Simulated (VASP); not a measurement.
La, 1 atom in the cell. The structure is cubic, space group Fm-3m (No. 225). Conventional cell: a = 5.293 Å, b = 5.293 Å, c = 5.293 Å, α = 90.00°, β = 90.00°, γ = 90.00°. Within 4.9 Å of La (site symmetry m-3m) lie 12 La at 3.74 Å. This isn't the form of La at room conditions, which is double hcp.

| Property | Result |
| --- | --- |
| Program | VASP 6.6.1 |
| Task | single point |
| Functional | PBE |
| Potentials or basis | VASP PAW PBE potentials, release 64 (La) |
| Cutoff | 500 eV |
| k mesh | 14 × 14 × 14 |
| Occupations | gaussian, width 0.05 eV |
| Spin | no spin polarisation |
| Dipole correction | no |
| Further INCAR settings | ALGO = Normal; EDIFF = 1e-06; NBANDS = 12 |

Potentials or basis: VASP PAW PBE potentials, release 64 (La).

The run is started by

```console
$ cat potpaw_PBE.64/La/POTCAR > POTCAR
$ mpirun -np 1 vasp_std > vasp.out
```

Hardware: 1 thread of AMD EPYC 7R13 Processor (Zen 3), on a shared host.

How long does it take, and how much memory?

Run time: 53 s on 1 thread of AMD EPYC 7R13 Processor (Zen 3) (shared host), peak memory 0.17 GiB. Counts: scf iterations 17, k points 104.
